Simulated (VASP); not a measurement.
# Si7Ge (P-42m) in VASP: further runs

The runs below take Si7Ge through single point, with PBEsol.

All numbers are computed with VASP 6.6.1; they aren't measurements. Logs are shortened: lines on timing, memory, paths and dates and some standing lists are left out, and cuts for length are marked.

### Step 1. The cell of the first run

The structure is tetragonal, space group P-42m (No. 111). Conventional cell: a = 5.480 Å, b = 5.480 Å, c = 5.705 Å, α = 90.00°, β = 90.00°, γ = 90.00°. Within 3.2 Å of Si (site symmetry m) lie 3 Si at 2.40 Å and 1 Ge at 2.43 Å. Si (site symmetry 222) has 4 Si at 2.40 Å within 3.2 Å. Within 3.2 Å of Si (site symmetry -42m) lie 4 Si at 2.40 Å. Within 3.2 Å of Ge (site symmetry -42m) lie 4 Si at 2.43 Å.

### Step 2. Single point, PBEsol (21.42 Å³/atom)

INCAR reads:

```
ALGO = Normal
EDIFF = 1E-6
ENCUT = 520
GGA = PS
ISIF = 2
ISMEAR = 0
LASPH = True
LCHARG = True
LELF = True
LREAL = False
LVHAR = True
LWAVE = False
NBANDS = 31
NELM = 80
PREC = Accurate
SIGMA = 0.03
```

KPOINTS reads:

```
k-points
0
Gamma
  8 8 8
```

POSCAR reads:

```
Si7Ge
1.0
    5.4804070472      0.0000000000      0.0000000000
    0.0000000000      5.4804070472      0.0000000000
    0.0000000000      0.0000000000      5.7051037361
Si Ge
7 1
Direct
    0.2525986838      0.2525986838      0.2525986838
    0.0000000000      0.5000000000      0.5000000000
    0.5000000000      0.5000000000      0.0000000000
    0.5000000000      0.0000000000      0.5000000000
    0.7474013162      0.2525986838      0.7474013162
    0.7474013162      0.7474013162      0.2525986838
    0.2525986838      0.7474013162      0.7474013162
    0.0000000000      0.0000000000      0.0000000000
```

Potentials or basis: VASP PAW PBE potentials, release 64 (Si, Ge_d).

Launch:

```bash
$ cat potpaw_PBE.64/Si/POTCAR potpaw_PBE.64/Ge_d/POTCAR > POTCAR
$ mpirun -np 1 vasp_std > vasp.out
```

OUTCAR:

```text
EDIFF = 1E-6
   ENCUT = 520
   GGA = PS
   ISIF = 2
   ISMEAR = 0
   LASPH = True
   LREAL = False
   NELM = 80
   PREC = Accurate

 ion  position               nearest neighbor table
   1  0.253  0.253  0.253-   2 2.40   4 2.40   3 2.40   8 2.43
   2  0.000  0.500  0.500-   1 2.40   5 2.40   6 2.40   7 2.40
   3  0.500  0.500  0.000-   1 2.40   5 2.40   6 2.40   7 2.40
   4  0.500  0.000  0.500-   1 2.40   5 2.40   6 2.40   7 2.40
   5  0.747  0.253  0.747-   2 2.40   4 2.40   3 2.40   8 2.43
   6  0.747  0.747  0.253-   2 2.40   4 2.40   3 2.40   8 2.43
   7  0.253  0.747  0.747-   2 2.40   4 2.40   3 2.40   8 2.43
   8  0.000  0.000  0.000-   1 2.43   5 2.43   6 2.43   7 2.43

  LATTYP: Found a simple tetragonal cell.
 ALAT       =     5.4804070472
 C/A-ratio  =     1.0410000000

  Lattice vectors:

 A1 = (   5.4804070472,   0.0000000000,   0.0000000000)
 A2 = (   0.0000000000,   5.4804070472,   0.0000000000)
 A3 = (   0.0000000000,   0.0000000000,   5.7051037361)

Analysis of symmetry for initial positions (statically):
=====================================================================
 Subroutine PRICEL returns:
 Original cell was already a primitive cell.

 Routine SETGRP: Setting up the symmetry group for a
 simple tetragonal supercell.

 Subroutine GETGRP returns: Found  8 space group operations
 (whereof  8 operations were pure point group operations)
 out of a pool of 16 trial point group operations.

The static configuration has the point symmetry D_2d.

Analysis of symmetry for dynamics (positions and initial velocities):
=====================================================================
 Subroutine PRICEL returns:
 Original cell was already a primitive cell.

 Routine SETGRP: Setting up the symmetry group for a
 simple tetragonal supercell.

 Subroutine GETGRP returns: Found  8 space group operations
 (whereof  8 operations were pure point group operations)
 out of a pool of 16 trial point group operations.

The dynamic configuration has the point symmetry D_2d.

 Subroutine INISYM returns: Found  8 space group operations
 (whereof  8 operations are pure point group operations),
 and found     1 'primitive' translations

----------------------------------------------------------------------------------------

[... 101 lines left out ...]
   LASPH  =      T    aspherical Exc in radial PAW
   ENCUT  =  520.0 eV  38.22 Ry    6.18 a.u.  10.19 10.19 10.61*2*pi/ulx,y,z
   NELM   =     80;   NELMIN=  2; NELMDL= -5     # of ELM steps
   EDIFF  = 0.1E-05   stopping-criterion for ELM
   LREAL  =      F    real-space projection
[... 7 lines left out ...]
   TEBEG  =    0.0;   TEEND  =   0.0 temperature during run
   PSTRESS=    0.0 pullay stress
   NELECT =      42.0000    total number of electrons
   NUPDOWN=      -1.0000    fix difference up-down
   EMIN   =  10.00;   EMAX   =-10.00  energy-range for DOS
   EFERMI =   0.00;   METHOD = LEGACY
   ISMEAR =     0;   SIGMA  =   0.03  broadening in eV -4-tet -1-fermi 0-gaus
   EFERMI_NEDOS =   21; number of points for ismear=-14 and -15
   IALGO  =     38    algorithm
   IMIX   =      4    mixing-type and parameters
     AMIX     =   0.40;   BMIX     =  1.00
     AMIX_MAG =   1.60;   BMIX_MAG =  1.00
  volume/ion in A,a.u.               =      21.42       144.54
  Fermi-wavevector in a.u.,A,eV,Ry     =   1.024538  1.936097 14.281746  1.049679
  Thomas-Fermi vector in A             =   2.158331
   LORBIT       =      0    0 simple, 1 ext, 2 COOP (PROOUT), +10 PAW based schemes
   GGA     = PS    functional components
   LHFCALC =     F    Hartree Fock is set to
   AEXX    =    0.0000 exact exchange contribution
   IVDW    =     0    specifies the selected vdW correction
   LEPSILON=     F    determine dielectric tensor
   LRPA    =     F    only Hartree local field effects (RPA)
 non-spin polarized calculation
 Gauss-broadening in eV      SIGMA  =   0.03
  energy-cutoff  :      520.00
  volume of cell :      171.35
 maximum number of plane-waves:      4656
 NGX is ok and might be reduce to    42

 number of electron      42.0000012 magnetization

 Free energy of the ion-electron system (eV)
  ---------------------------------------------------
  ext. energy  EPLUGINS =         0.00000000
  ---------------------------------------------------
  free energy    TOTEN  =       -44.95995581 eV

  energy without entropy =      -44.95995581  energy(sigma->0) =      -44.95995581

 E-fermi :   5.3690     XC(G=0):  -9.4361

 val. band max:        5.2454998315   @ k =   0.0000   0.0000   0.0000
 cond. band min:       5.4882284161   @ k =   0.0000   0.0000   0.0000
 fundamental gap:      0.2427285845
 Fermi energy:         5.3690308505

 k-point     1 :       0.0000    0.0000    0.0000
  band No.  band energies     occupation
      1     -18.9402      2.00000
      2     -18.9389      2.00000
      3     -18.9389      2.00000
      4     -18.9192      2.00000
      5     -18.9151      2.00000
      6      -6.5998      2.00000
[... 805 lines left out ...]
     30       9.7848      0.00000
     31       9.8586      0.00000

 [... further k-points ...]

------------------------ aborting loop because EDIFF is reached ----------------------------------------

  FORCE on cell =-STRESS in cart. coord.  units (eV):
  Direction    XX          YY          ZZ          XY          YZ          ZX
  --------------------------------------------------------------------------------------
  -------------------------------------------------------------------------------------
  Total       -3.0788527     -3.0788527     -7.2324561      0.0000000      0.0000000      0.0000000
  in kB      -28.7879216    -28.7879216    -67.6249898      0.0000000      0.0000000      0.0000000
  external PRESSURE =     -41.7336110 kB  Pullay stress =       0.0000000 kB

 VOLUME and BASIS-vectors are now :
 -----------------------------------------------------------------------------
  energy-cutoff  :      520.00
  volume of cell :      171.35
      direct lattice vectors                 reciprocal lattice vectors
     5.480407047  0.000000000  0.000000000     0.182468198  0.000000000  0.000000000
     0.000000000  5.480407047  0.000000000     0.000000000  0.182468198  0.000000000
     0.000000000  0.000000000  5.705103736     0.000000000  0.000000000  0.175281651

 POSITION                                       TOTAL-FORCE (eV/Angst)
 -----------------------------------------------------------------------------------
      1.38434      1.38434      1.44110         0.003619      0.003619     -0.007836
      0.00000      2.74020      2.85255         0.000000     -0.000000      0.000000
      2.74020      2.74020      0.00000         0.000000     -0.000000      0.000000
      2.74020      0.00000      2.85255         0.000000     -0.000000     -0.000000
      4.09606      1.38434      4.26400        -0.003619      0.003619      0.007836
      4.09606      4.09606      1.44110        -0.003619     -0.003619     -0.007836
      1.38434      4.09606      4.26400         0.003619     -0.003619      0.007836
      0.00000      0.00000      0.00000         0.000000     -0.000000      0.000000
 -----------------------------------------------------------------------------------
    total drift:                               -0.000000     -0.000000     -0.000000

  FREE ENERGIE OF THE ION-ELECTRON SYSTEM (eV)
  ---------------------------------------------------
  free  energy   TOTEN  =       -44.9599558082 eV

  energy  without entropy=      -44.9599558082  energy(sigma->0) =      -44.95995581
```

stdout:

```text
POSCAR found type information on POSCAR SiGe
 POSCAR found :  2 types and       8 ions
 scaLAPACK will be used
 -----------------------------------------------------------------------------
|                                                                             |
|                                                                             |
|     You enforced a specific xc type in the INCAR file but a different       |
|     I HOPE YOU KNOW WHAT YOU ARE DOING!                                     |
|                                                                             |
 -----------------------------------------------------------------------------

 LDA part: xc-table for (Slater+PW92), standard interpolation
 POSCAR, INCAR and KPOINTS ok, starting setup
 FFT: planning ... GRIDC
 FFT: planning ... GRID_SOFT
 FFT: planning ... GRID
 WAVECAR not read
 entering main loop
```

Wall time 5 min (1 thread of Intel Xeon Platinum 8488C (Sapphire Rapids), shared host); peak memory 0.47 GiB.

Results:

```
Free energy            : -44.9600 eV
Pressure               : -4.2 GPa
Largest force          : 0.009 eV/Å
Band gap on the k mesh : 0.24 eV
```

Forces on the atoms (eV/Å):
```
Si   0.004  0.004 -0.008
Si   0.000  0.000  0.000
Si   0.000  0.000  0.000
Si   0.000  0.000  0.000
Si  -0.004  0.004  0.008
Si  -0.004 -0.004 -0.008
Si   0.004 -0.004  0.008
Ge   0.000  0.000  0.000
```

Levels at points of the mesh, in eV from the valence-band top:
```csv
k point,band 19,band 20,band 21,band 22,band 23,band 24
"(0.00, 0.00, 0.00)",-0.29,0.00,0.00,0.24,0.55,0.55
"(0.50, 0.00, 0.00)",-2.03,-1.94,-1.89,0.79,0.96,2.89
"(0.50, 0.50, 0.00)",-1.20,-1.11,-1.11,2.35,2.35,2.40
"(0.00, 0.00, 0.50)",-1.83,-1.70,-1.70,1.10,1.27,2.87
"(0.50, 0.00, 0.50)",-1.50,-1.44,-1.42,1.99,2.00,2.04
"(0.50, 0.50, 0.50)",-1.14,-0.99,-0.99,0.66,1.04,1.11
```

Caveat: the cell stands under tension; the PAW data sets were made with another functional, which shifts forces and pressure a little. A k mesh can miss the band edges.

### Step 3. Single point, PBEsol (21.42 Å³/atom)

INCAR reads:

```
  PREC = Accurate
  ENCUT = 520
  EDIFF = 1E-6
  ISMEAR = 0
  SIGMA = 0.03
  LREAL = F
  LASPH = T
  NELM = 60
  ALGO = Normal
  ISIF = 2
  LWAVE = F
  LCHARG = F
  GGA = PS
  NBANDS = 31
```

KPOINTS reads:

```
regular mesh
0
Gamma
  8 8 8
```

Edit POSCAR of step 2 so:

```diff
@@ -2,5 +2,5 @@
 1.0
-    5.4804070472      0.0000000000      0.0000000000
-    0.0000000000      5.4804070472      0.0000000000
-    0.0000000000      0.0000000000      5.7051037361
+    5.6292283367      0.0000000000      0.0000000000
+    0.0000000000      5.6292283367      0.0000000000
+    0.0000000000      0.0000000000      5.4074367402
 Si Ge
```

Potentials or basis: VASP PAW PBE potentials, release 64 (Si, Ge_d).

Launch:

```bash
$ cat potpaw_PBE.64/Si/POTCAR potpaw_PBE.64/Ge_d/POTCAR > POTCAR
$ mpirun -np 1 vasp_std > vasp.out
```

Wall time 4.7 min (1 thread of Intel Xeon Platinum 8488C (Sapphire Rapids), shared host); peak memory 0.46 GiB.

The run converged. Its results:

| Property | Result |
| --- | --- |
| Free energy | -44.9644 eV |
| Pressure | -4.2 GPa |
| Largest force | 0.010 eV/Å |
| Band gap on the k mesh | 0.13 eV (least direct gap 0.15 eV) |

Forces in eV/Å, atoms in the order of the input:
```
Si  -0.004 -0.004  0.008
Si   0.000  0.000  0.000
Si   0.000  0.000  0.000
Si   0.000  0.000  0.000
Si   0.004 -0.004 -0.008
Si   0.004  0.004  0.008
Si  -0.004  0.004 -0.008
Ge   0.000  0.000  0.000
```

Stress tensor (GPa, compression positive):
```
-5.31  0.00  0.00
 0.00 -5.31  0.00
 0.00  0.00 -1.90
```

Levels at points of the mesh, in eV from the valence-band top:
```csv
k point,band 17,band 18,band 19,band 20,band 21,band 22,band 23,band 24,band 25,band 26
"(0.00, 0.00, 0.00)",-2.83,-2.80,-0.25,-0.25,0.00,0.15,0.38,0.60,0.68,0.68
"(0.50, 0.00, 0.00)",-3.73,-2.01,-1.96,-1.86,-1.81,0.93,1.10,2.80,2.81,3.76
"(0.50, 0.50, 0.00)",-3.61,-1.78,-1.66,-1.60,-1.60,1.81,1.81,1.86,2.06,4.40
"(0.00, 0.00, 0.50)",-3.52,-2.19,-2.19,-2.08,-2.08,0.61,0.77,2.85,2.88,4.29
"(0.50, 0.00, 0.50)",-3.83,-1.49,-1.38,-1.31,-1.30,2.15,2.16,2.19,2.42,4.17
"(0.50, 0.50, 0.50)",-1.46,-1.28,-1.16,-1.16,-1.04,0.59,1.00,1.00,1.06,2.88
```

Caveat: the cell stands under tension; the PAW data sets were made with another functional, which shifts forces and pressure a little.
